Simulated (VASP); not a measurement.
# CuI (F-43m) in VASP: a series of runs, part 2 of 2

VASP 6.6.1. Earlier steps stand in the parts before.

## (4) Single point, r2SCAN, non-collinear spin, zero start, spin-orbit coupling

This run uses another cell than the first one, of 27.29 Å³/atom.

Input file POSCAR:

```
CuI
1.0
    0.0000000000      3.0106970400      3.0106970400
    3.0106970400      0.0000000000      3.0106970400
    3.0106970400      3.0106970400      0.0000000000
Cu I
1 1
Direct
    0.2500000000      0.2500000000      0.2500000000
    0.0000000000      0.0000000000      0.0000000000
```

Input file INCAR.step1:

```
PREC = Accurate
ENCUT = 520
ISMEAR = -1
SIGMA = 0.02
LREAL = False
LASPH = True
NELM = 150
MAGMOM = 0 0 0 0 0 0
LSORBIT = True
GGA_COMPAT = False
LMAXMIX = 4
NBANDS = 30
GGA = PE
ALGO = Normal
EDIFF = 1E-4
LWAVE = True
LCHARG = False
```

Input file INCAR.step2:

```
PREC = Accurate
ENCUT = 520
EDIFF = 1E-6
ISMEAR = -1
SIGMA = 0.02
LREAL = False
LASPH = True
NELM = 150
ALGO = Normal
ISIF = 2
LWAVE = False
LCHARG = True
MAGMOM = 0 0 0 0 0 0
LORBIT = 11
LSORBIT = True
GGA_COMPAT = False
LORBMOM = True
LMAXMIX = 4
METAGGA = R2SCAN
LMIXTAU = True
LVHAR = True
NBANDS = 30
ISTART = 1
```

Input file KPOINTS:

```
regular mesh
0
Gamma
  8 8 8
```

On the command line:

```console
$ cat potpaw_PBE.64/Cu/POTCAR potpaw_PBE.64/I/POTCAR > POTCAR
$ cp INCAR.step1 INCAR
$ mpirun -np 1 vasp_ncl > vasp.out
$ cp INCAR.step2 INCAR
$ mpirun -np 1 vasp_ncl > vasp.out
```

It took 11 min on 1 thread of Intel Xeon 8481C, shared host; peak memory 0.43 GiB.

It converged, with:

```yaml
Free_energy: -35.9158 eV
Pressure: 0.1 GPa
Net_moment: 0.00 μB per cell
Valence_electrons_inside_the_program's_atomic_spheres: Cu 9.97; I 4.36
```

Moments on the atoms (μB; x, y, z):
```
Cu  0.00 0.00 0.00
I   0.00 0.00 0.00
```

Caveat: the PAW data sets were made with another functional, which shifts forces and pressure a little.

## (5) Single point, r2SCAN

This run uses another cell than the first one, of 25.65 Å³/atom.

Input file POSCAR:

```
CuI
1.0
    0.0000000000      2.9492370000      2.9492370000
    2.9492370000      0.0000000000      2.9492370000
    2.9492370000      2.9492370000      0.0000000000
Cu I
1 1
Direct
    0.2500000000      0.2500000000      0.2500000000
    0.0000000000      0.0000000000      0.0000000000
```

Input file INCAR.step1:

```
SYSTEM = CuI
PREC = Accurate
ENCUT = 520
ISMEAR = -1
SIGMA = 0.02
LREAL = .False.
LASPH = .True.
NELM = 60
NBANDS = 16
GGA = PE
ALGO = Normal
EDIFF = 1E-4
LWAVE = .True.
LCHARG = .False.
```

Input file INCAR.step2:

```
SYSTEM = CuI
PREC = Accurate
ENCUT = 520
EDIFF = 1E-7
ISMEAR = -1
SIGMA = 0.02
LREAL = .False.
LASPH = .True.
NELM = 60
ALGO = Normal
ISIF = 2
LWAVE = .False.
LCHARG = .False.
METAGGA = R2SCAN
LMIXTAU = .True.
NBANDS = 16
ISTART = 1
```

Input file KPOINTS:

```
Automatic mesh
0
Gamma
  8 8 8
  0 0 0
```

On the command line:

```console
$ cat potpaw_PBE.64/Cu/POTCAR potpaw_PBE.64/I/POTCAR > POTCAR
$ cp INCAR.step1 INCAR
$ mpirun -np 1 vasp_std > vasp.out
$ cp INCAR.step2 INCAR
$ mpirun -np 1 vasp_std > vasp.out
```

Run time: 98 s. Hardware: 1 thread of Intel Xeon 6975P-C (Granite Rapids), shared host; peak memory 0.19 GiB.

It converged, with:

- Free energy: -35.7639 eV
- Pressure: 3.2 GPa
- Band gap on the k mesh: 1.87 eV

Levels at points of the mesh, in eV from the valence-band top:
```tsv
k point	band 7	band 8	band 9	band 10	band 11	band 12
(0.00, 0.00, 0.00)	0.00	0.00	0.00	1.87	5.14	5.14
(0.50, 0.00, 0.00)	-2.13	-0.86	-0.86	2.62	5.68	5.68
(0.50, 0.50, 0.00)	-2.11	-1.82	-1.82	2.78	3.12	10.45
```

Caveat: the cell stands under pressure; the PAW data sets were made with another functional, which shifts forces and pressure a little; spin-orbit coupling is left out, which moves the levels of the heavy elements. r2SCAN opens gaps a little over a GGA but as a rule still falls short of measured ones.

## (6) Single point, r2SCAN

This run uses another cell than the first one, of 27.29 Å³/atom.

Input file POSCAR:

```
CuI
1.0
    0.0000000000      3.0106970400      3.0106970400
    3.0106970400      0.0000000000      3.0106970400
    3.0106970400      3.0106970400      0.0000000000
Cu I
1 1
Direct
    0.2500000000      0.2500000000      0.2500000000
    0.0000000000      0.0000000000      0.0000000000
```

Input file INCAR.step1:

```
SYSTEM = CuI
  PREC = Accurate
  ENCUT = 520
  ISMEAR = -1
  SIGMA = 0.02
  LREAL = .False.
  LASPH = .True.
  NELM = 100
  NBANDS = 16
  GGA = PE
  ALGO = Normal
  EDIFF = 1E-4
  LWAVE = .True.
  LCHARG = .False.
```

Input file INCAR.step2:

```
SYSTEM = CuI
  PREC = Accurate
  ENCUT = 520
  EDIFF = 1E-6
  ISMEAR = -1
  SIGMA = 0.02
  LREAL = .False.
  LASPH = .True.
  NELM = 100
  ALGO = Normal
  ISIF = 2
  LWAVE = .False.
  LCHARG = .False.
  METAGGA = R2SCAN
  LMIXTAU = .True.
  NBANDS = 16
  ISTART = 1
```

Input file KPOINTS:

```
regular mesh
0
Gamma
  8 8 8
  0 0 0
```

Potentials or basis: VASP PAW PBE potentials, release 64 (Cu, I).

On the command line:

```console
$ cat potpaw_PBE.64/Cu/POTCAR potpaw_PBE.64/I/POTCAR > POTCAR
$ cp INCAR.step1 INCAR
$ mpirun -np 1 vasp_std > vasp.out
$ cp INCAR.step2 INCAR
$ mpirun -np 1 vasp_std > vasp.out
```

It took 59 s on 1 thread of Intel Xeon 8481C, shared host; peak memory 0.2 GiB.

It converged, with:

| Quantity | Value |
| --- | --- |
| Free energy | -35.7955 eV |
| Pressure | 0.0 GPa |
| Band gap on the k mesh | 1.68 eV |

Levels at points of the mesh, in eV from the valence-band top:
```
           k point  band 6  band 7  band 8  band 9  band 10  band 11  band 12  band 13
(0.00, 0.00, 0.00)   -1.92    0.00    0.00    0.00     1.68     5.22     5.22     5.22
(0.50, 0.00, 0.00)   -1.89   -1.85   -0.75   -0.75     2.57     5.73     5.73     7.76
(0.50, 0.50, 0.00)   -1.84   -1.83   -1.57   -1.57     2.90     3.17     9.95    10.52
```

Caveat: the PAW data sets were made with another functional, which shifts forces and pressure a little; spin-orbit coupling is left out, which moves the levels of the heavy elements.

## (7) The runs side by side

```csv
task,spin,cell,gap on the mesh (eV),pressure (GPa)
relaxation of the atoms,off,"atoms relaxed from a = 4.341 Å, angles 60.0°, 2 atoms",1.51,-2.2
single point,off,"a = 4.258 Å, angles 60.0°, 2 atoms",1.68,0.0
single point,"non-collinear, zero start, SOC","a = 4.258 Å, angles 60.0°, 2 atoms",-,0.1
single point,off,"a = 4.171 Å, angles 60.0°, 2 atoms",1.87,3.2
```

Alike in all rows: level r2SCAN; potentials or basis VASP PAW PBE potentials, release 64 (Cu, I); k mesh 8 × 8 × 8; cutoff (eV) 520; smearing fermi-dirac 0.02 eV.

Caveats: the PAW data sets were made with another functional, which shifts forces and pressure a little; spin-orbit coupling is left out, which moves the levels of the heavy elements (at least some runs); the relaxation stopped at its first step, so nothing moved (at least some runs); the cell stands under pressure (at least some runs).

Total energies depend on the potentials used, so only differences within one code and one set of settings carry meaning.
